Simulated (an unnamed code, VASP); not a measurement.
## Two plane-wave programs on NaRh

The input INCAR:

```
SYSTEM = NaRh
ALGO     = Fast           ! electronic algorithm
EDIFF    = 1E-6           ! SCF threshold, eV
ENCUT    = 520            ! plane-wave cutoff, eV
GGA      = PE             ! functional
ISIF     = 2              ! what is computed and relaxed
ISMEAR   = 0              ! smearing method
LASPH    = .True.         ! aspherical terms in the spheres
LCHARG   = .True.         ! write CHGCAR
LELF     = .True.         ! ELF
LREAL    = .False.        ! projectors in reciprocal space
LVHAR    = .True.       
LWAVE    = .False.        ! write WAVECAR
NBANDS   = 30             ! bands
NELM     = 80             ! most SCF steps
PREC     = Accurate       ! precision mode
SIGMA    = 0.2            ! smearing width, eV
```

The input KPOINTS:

```
k-points
0
Gamma
  8 4 4
  0 0 0
```

Contents of POSCAR:

```
NaRh
1.0
   -1.4134451687     -2.3371828098      0.0000000000
    4.2403355060     -2.3371828098      0.0000000000
    0.0000000000      0.0000000000      5.0341348718
Na Rh
2 2
Direct
    0.7500000000      0.2500000000      0.5000000000
    0.2500000000      0.7500000000      0.5000000000
    0.5000000000      0.5000000000      1.0000000000
    1.0000000000      0.0000000000      0.0000000000
```

Input for the unnamed code:

```yaml
crystal:
  lattice:
    - [-1.4134451687, -2.3371828098, 0.0]
    - [4.240335506, -2.3371828098, 0.0]
    - [0.0, 0.0, 5.0341348718]
  atoms:
    - { symbol: Na, position: [0.75, 0.25, 0.5] }
    - { symbol: Na, position: [0.25, 0.75, 0.5] }
    - { symbol: Rh, position: [0.5, 0.5, 1.0] }
    - { symbol: Rh, position: [1.0, 0.0, 0.0] }
basis:
  ecutwfc: 420
kpoints:
  mp_grid: { grid: [8, 4, 4] }
hamiltonian:
  xc: pbe
scf:
  occupations: { method: gaussian, width: 0.2 }
  lower_state_search: "off"
output:
  forces: true
  stress: true
  eigenvalues: true
```

Alike in both runs: task single point; functional PBE; k mesh 8 × 4 × 4; occupations gaussian, width 0.2 eV; no spin polarisation.

|  | VASP | unnamed code |
| --- | --- | --- |
| version | VASP 6.6.1 | unnamed code |
| potentials or method | VASP PAW PBE potentials, release 64 (Na_pv, Rh_pv), cutoff 520 eV | scalar-relativistic, plane waves, PAW |
| valence electrons in the cell | 44 | 52 |

VASP gave:

```
gap on the k mesh at the Fermi level (eV)                     : none
pressure (GPa)                                                : 0.2
traceless stress, the component that is largest in VASP (GPa) : -0.61
```

Task: Which values does the unnamed code return?

Result: gap on the k mesh at the Fermi level (eV): none; pressure (GPa): 0.2; traceless stress, the component that is largest in VASP (GPa): -0.62.

A gap of «none» marks a metal or a gap that the smearing closes. VASP's potentials hold 44 valence electrons a cell and the unnamed code's 52, so a difference there can come from the potentials and not from the codes.

Cost of the runs:

- unnamed code: 4.1 s of wall time on 1 thread of an Arm Neoverse V2, started by `dft run input.yaml --threads 1 --pin off --max-ram 2048MiB --backend cpu --events-out ev --progress --plain --runs-dir out`.

Each run was timed once on a host shared with other jobs, which can slow it. A time includes anything else that the run computed. The unnamed code was a development build.
